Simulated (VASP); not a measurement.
# MoS2 (v_hb.a) in VASP: single point with PBEsol+D4

Aim: the single point of MoS2 (v_hb.a) with PBEsol+D4.

All numbers are computed with VASP 6.6.1; they aren't measurements. Logs are shortened: lines on timing, memory, paths and dates and some standing lists are left out, and cuts for length are marked.

**1. The cell of the first run**

The cell holds a slab with vacuum, 3 atoms: a = 3.131 Å, b = 3.131 Å, c = 24.460 Å, α = 90.00°, β = 90.00°, γ = 120.00°.

**2. Single point, PBEsol+D4**

The input, INCAR:

```
PREC = Accurate
ENCUT = 400
EDIFF = 1E-6
ISMEAR = 0
SIGMA = 0.04
LREAL = False
LASPH = True
NELM = 120
ALGO = Normal
ISIF = 2
LWAVE = False
LCHARG = False
LDIPOL = True
IDIPOL = 3
DIPOL = 0.5 0.5 0.378
GGA = PS
IVDW = 13
NBANDS = 20
GGA_COMPAT = False
NELMDL = -8
```

The input, KPOINTS:

```
regular mesh
0
Gamma
  12 12 1
```

The input, POSCAR:

```
MoS2
1.0
    3.1307377623      0.0000000000      0.0000000000
   -1.5653688811      2.7112984347      0.0000000000
    0.0000000000      0.0000000000     24.4600000000
S Mo
2 1
Direct
    0.6666666667      0.3333333333      0.3138370225
    0.6666666667      0.3333333333      0.4413023281
    0.3333333333      0.6666666667      0.3775592585
```

Potentials or basis: VASP PAW PBE potentials, release 64 (S, Mo_sv).

On the command line:

```sh
$ cat potpaw_PBE.64/S/POTCAR potpaw_PBE.64/Mo_sv/POTCAR > POTCAR
$ mpirun -np 1 vasp_std > vasp.out
```

OUTCAR:

```text
PREC = Accurate
   ENCUT = 400
   EDIFF = 1E-6
   ISMEAR = 0
   LREAL = False
   LASPH = True
   NELM = 120
   ISIF = 2
   GGA = PS
   IVDW = 13
   NELMDL = -8

 ion  position               nearest neighbor table
   1  0.667  0.333  0.314-   3 2.39   3 2.39   3 2.39
   2  0.667  0.333  0.441-   3 2.39   3 2.39   3 2.39
   3  0.333  0.667  0.378-   1 2.39   1 2.39   1 2.39   2 2.39   2 2.39   2 2.39

  LATTYP: Found a hexagonal cell.
 ALAT       =     3.1307377623
 C/A-ratio  =     7.8128549425

  Lattice vectors:

 A1 = (   3.1307377623,   0.0000000000,   0.0000000000)
 A2 = (  -1.5653688811,   2.7112984347,   0.0000000000)
 A3 = (   0.0000000000,   0.0000000000,  24.4600000000)

Analysis of symmetry for initial positions (statically):
=====================================================================
 Subroutine PRICEL returns:
 Original cell was already a primitive cell.

 Routine SETGRP: Setting up the symmetry group for a
 hexagonal supercell.

 Subroutine GETGRP returns: Found  6 space group operations
 (whereof  6 operations were pure point group operations)
 out of a pool of 24 trial point group operations.

The static configuration has the point symmetry C_3v.

Analysis of symmetry for dynamics (positions and initial velocities):
=====================================================================
 Subroutine PRICEL returns:
 Original cell was already a primitive cell.

 Routine SETGRP: Setting up the symmetry group for a
 hexagonal supercell.

 Subroutine GETGRP returns: Found  6 space group operations
 (whereof  6 operations were pure point group operations)
 out of a pool of 24 trial point group operations.

The dynamic configuration has the point symmetry C_3v.

 Subroutine INISYM returns: Found  6 space group operations
 (whereof  6 operations are pure point group operations),
 and found     1 'primitive' translations

----------------------------------------------------------------------------------------

                                     Primitive cell

  volume of cell :     207.6254

  direct lattice vectors                    reciprocal lattice vectors
     3.130737762  0.000000000  0.000000000     0.319413530  0.184413487  0.000000000
    -1.565368881  2.711298435  0.000000000     0.000000000  0.368826975  0.000000000
     0.000000000  0.000000000 24.460000000     0.000000000  0.000000000  0.040883074

  length of vectors
     3.130737762  3.130737762 24.460000000     0.368826975  0.368826975  0.040883074

  position of ions in fractional coordinates (direct lattice)
     0.666666667  0.333333333  0.313837023
     0.666666667  0.333333333  0.441302328
     0.333333333  0.666666667  0.377559258

  ion indices of the primitive-cell ions
   primitive index   ion index
                 1           1
                 2           2
                 3           3

----------------------------------------------------------------------------------------

 KPOINTS: regular mesh

Automatic generation of k-mesh.
 Grid dimensions read from file:
 generate k-points for:   12   12    1

 Generating k-lattice:

  Cartesian coordinates                     Fractional coordinates (reciprocal lattice)
     0.026617794  0.015367791  0.000000000     0.083333333  0.000000000  0.000000000
     0.000000000  0.030735581  0.000000000     0.000000000  0.083333333  0.000000000
     0.000000000  0.000000000  0.040883074     0.000000000  0.000000000  1.000000000

  Length of vectors
     0.030735581  0.030735581  0.040883074

  Shift w.r.t. Gamma in fractional coordinates (k-lattice)
     0.000000000  0.000000000  0.000000000

 Subroutine IBZKPT returns following result:
 ===========================================

 Found     19 irreducible k-points:

 Following reciprocal coordinates:
            Coordinates               Weight
  0.000000  0.000000  0.000000      1.000000
  0.083333 -0.000000  0.000000      6.000000
  0.166667 -0.000000  0.000000      6.000000
  0.250000 -0.000000  0.000000      6.000000
  0.333333 -0.000000  0.000000      6.000000
  0.416667  0.000000  0.000000      6.000000
[... 11 lines left out ...]
  0.333333  0.250000  0.000000     12.000000
  0.333333  0.333333  0.000000      2.000000
   k-points           NKPTS =     19   k-points in BZ     NKDIM =     19   number of bands    NBANDS=     20
   number of dos      NEDOS =    301   number of ions     NIONS =      3
   total plane-waves  NPLWV =  64000
   dimension x,y,z NGX =    20 NGY =   20 NGZ =  160
   dimension x,y,z NGXF=    40 NGYF=   40 NGZF=  320
   ions per type =               2   1
   NGX,Y,Z   is equivalent  to a cutoff of  10.62, 10.62, 10.87 a.u.
   NGXF,Y,Z  is equivalent  to a cutoff of  21.24, 21.24, 21.75 a.u.
 SYSTEM =  unknown system
   PREC   = accura    normal or accurate (medium, high low for compatibility)
   ISTART =      0    job   : 0-new  1-cont  2-samecut
   ICHARG =      2    charge: 1-file 2-atom 10-const
   ISPIN  =      1    spin polarized calculation?
   LNONCOLLINEAR =      F non collinear calculations
   LSORBIT =      F    spin-orbit coupling
   LASPH  =      T    aspherical Exc in radial PAW
   ENCUT  =  400.0 eV  29.40 Ry    5.42 a.u.   5.11  5.11 39.89*2*pi/ulx,y,z
   NELM   =    120;   NELMIN=  2; NELMDL= -8     # of ELM steps
   EDIFF  = 0.1E-05   stopping-criterion for ELM
   LREAL  =      F    real-space projection
   EDIFFG = 0.1E-04   stopping-criterion for IOM
   NSW    =      0    number of steps for IOM
   IBRION =     -1    ionic relax: 0-MD 1-quasi-New 2-CG
   NFREE  =      0    steps in history (QN), initial steepest desc. (CG)
   ISIF   =      2    stress and relaxation
   ISYM   =      2    0-nonsym 1-usesym 2-fastsym
   POTIM  = 0.5000    time-step for ionic-motion
   TEBEG  =    0.0;   TEEND  =   0.0 temperature during run
   PSTRESS=    0.0 pullay stress
   NELECT =      26.0000    total number of electrons
   NUPDOWN=      -1.0000    fix difference up-down
   EMIN   =  10.00;   EMAX   =-10.00  energy-range for DOS
   EFERMI =   0.00;   METHOD = LEGACY
   ISMEAR =     0;   SIGMA  =   0.04  broadening in eV -4-tet -1-fermi 0-gaus
   EFERMI_NEDOS =   21; number of points for ismear=-14 and -15
   IALGO  =     38    algorithm
   IMIX   =      4    mixing-type and parameters
     AMIX     =   0.40;   BMIX     =  1.00
     AMIX_MAG =   1.60;   BMIX_MAG =  1.00
  volume/ion in A,a.u.               =      69.21       467.04
  Fermi-wavevector in a.u.,A,eV,Ry     =   0.819041  1.547764  9.127177  0.670829
  Thomas-Fermi vector in A             =   1.929776
   LORBIT       =      0    0 simple, 1 ext, 2 COOP (PROOUT), +10 PAW based schemes
   GGA     = PS    functional components
   LHFCALC =     F    Hartree Fock is set to
   AEXX    =    0.0000 exact exchange contribution
   IVDW    =    13    specifies the selected vdW correction
   LEPSILON=     F    determine dielectric tensor
   LRPA    =     F    only Hartree local field effects (RPA)
 non-spin polarized calculation
 Gauss-broadening in eV      SIGMA  =   0.04
  energy-cutoff  :      400.00
  volume of cell :      207.63
 maximum number of plane-waves:      3795
   NGX = 11   NGY = 11   NGZ = 79

 dipolmoment           0.000000      0.000000      0.000003 electrons x Angstroem

 number of electron      26.0000003 magnetization

 dipolmoment           0.000000      0.000000     -0.000018 electrons x Angstroem

 Free energy of the ion-electron system (eV)
  ---------------------------------------------------
  ext. energy  EPLUGINS =         0.00000000
  ---------------------------------------------------
  free energy    TOTEN  =       -23.42176251 eV

  energy without entropy =      -23.42176251  energy(sigma->0) =      -23.42176251

 E-fermi :  -2.3303     XC(G=0):  -3.1905

 val. band max:       -2.6621527952   @ k =   0.3333   0.3333   0.0000
 cond. band min:      -0.8174644887   @ k =   0.3333   0.3333   0.0000
 fundamental gap:      1.8446883065
 Fermi energy:        -2.3303389806

 k-point     1 :       0.0000    0.0000    0.0000
  band No.  band energies     occupation
      1     -63.3467      2.00000
      2     -37.5702      2.00000
      3     -37.2930      2.00000
      4     -37.2930      2.00000
      5     -16.9223      2.00000
      6     -15.5560      2.00000
[... 12 lines left out ...]
     19       2.9823      0.00000
     20       3.4411      0.00000

 k-point     2 :       0.0833   -0.0000    0.0000
  band No.  band energies     occupation
      1     -63.3436      2.00000
      2     -37.5641      2.00000
      3     -37.3238      2.00000
      4     -37.3000      2.00000
      5     -16.8109      2.00000
      6     -15.5104      2.00000
[... 12 lines left out ...]
     19       3.1229      0.00000
     20       3.6086      0.00000

 k-point     3 :       0.1667   -0.0000    0.0000
  band No.  band energies     occupation
      1     -63.3349      2.00000
      2     -37.5475      2.00000
      3     -37.4076      2.00000
      4     -37.3190      2.00000
      5     -16.4938      2.00000
      6     -15.3808      2.00000
[... 12 lines left out ...]
     19       3.5340      0.00000
     20       4.0368      0.00000

 k-point     4 :       0.2500   -0.0000    0.0000
  band No.  band energies     occupation
      1     -63.3230      2.00000
      2     -37.5246      2.00000
      3     -37.5205      2.00000
      4     -37.3449      2.00000
      5     -16.0224      2.00000
      6     -15.1896      2.00000
[... 314 lines left out ...]
 k-point    18 :       0.3333    0.2500    0.0000
  band No.  band energies     occupation
      1     -63.2949      2.00000
      2     -37.6637      2.00000
      3     -37.5266      2.00000
      4     -37.4701      2.00000
      5     -14.6440      2.00000
      6     -14.6038      2.00000
[... 12 lines left out ...]
     19       5.6498      0.00000
     20       6.7274      0.00000

 k-point    19 :       0.3333    0.3333    0.0000
  band No.  band energies     occupation
      1     -63.2933      2.00000
      2     -37.6302      2.00000
      3     -37.5790      2.00000
      4     -37.4670      2.00000
      5     -14.5573      2.00000
      6     -14.5551      2.00000
[... 12 lines left out ...]
     19       4.9734      0.00000
     20       7.0196      0.00000

------------------------ aborting loop because EDIFF is reached ----------------------------------------

 vacuum level on the upper side and lower side of the slab       (xc-potential included)        -0.012        -0.012

  DFT-D4 for vdW energy calculation

  Edisp (eV):   -0.51290

  FORCE on cell =-STRESS in cart. coord.  units (eV):
  Direction    XX          YY          ZZ          XY          YZ          ZX
  --------------------------------------------------------------------------------------
  -------------------------------------------------------------------------------------
  Total      -0.24569    -0.24569    -0.07662    -0.00000     0.00000     0.00000
  in kB      -1.89591    -1.89591    -0.59125    -0.00000     0.00000     0.00000
  external pressure =       -1.46 kB  Pullay stress =        0.00 kB

 VOLUME and BASIS-vectors are now :
 -----------------------------------------------------------------------------
  energy-cutoff  :      400.00
  volume of cell :      207.63
      direct lattice vectors                 reciprocal lattice vectors
     3.130737762  0.000000000  0.000000000     0.319413530  0.184413487  0.000000000
    -1.565368881  2.711298435  0.000000000     0.000000000  0.368826975  0.000000000
     0.000000000  0.000000000 24.460000000     0.000000000  0.000000000  0.040883074

 POSITION                                       TOTAL-FORCE (eV/Angst)
 -----------------------------------------------------------------------------------
      1.56537      0.90377      7.67645        -0.000000      0.000000     -0.013354
      1.56537      0.90377     10.79425        -0.000000      0.000000      0.004827
     -0.00000      1.80753      9.23510         0.000000     -0.000000      0.008527
 -----------------------------------------------------------------------------------
    total drift:                                0.000001     -0.000001     -0.000259

  FREE ENERGIE OF THE ION-ELECTRON SYSTEM (eV)
  ---------------------------------------------------
  free  energy   TOTEN  =       -23.9346624759 eV

  energy  without entropy=      -23.9346624759  energy(sigma->0) =      -23.93466248

 vacuum level on the upper side and lower side of the slab         3.250         3.251
```

It took 58 s on 1 thread of Intel Xeon Platinum 8375C at 2.90GHz (Ice Lake), shared host; peak memory 0.25 GiB.

What came out:

```
Free energy                : -23.9347 eV
Largest force              : 0.013 eV/Å
Band gap on the k mesh     : 1.84 eV, direct
Dispersion energy per atom : -0.171 eV
```

Forces on the atoms (eV/Å):
```
S    0.000  0.000 -0.013
S    0.000  0.000  0.005
Mo   0.000  0.000  0.009
```

Caveat: the PAW data sets were made with another functional, which shifts forces and pressure a little.
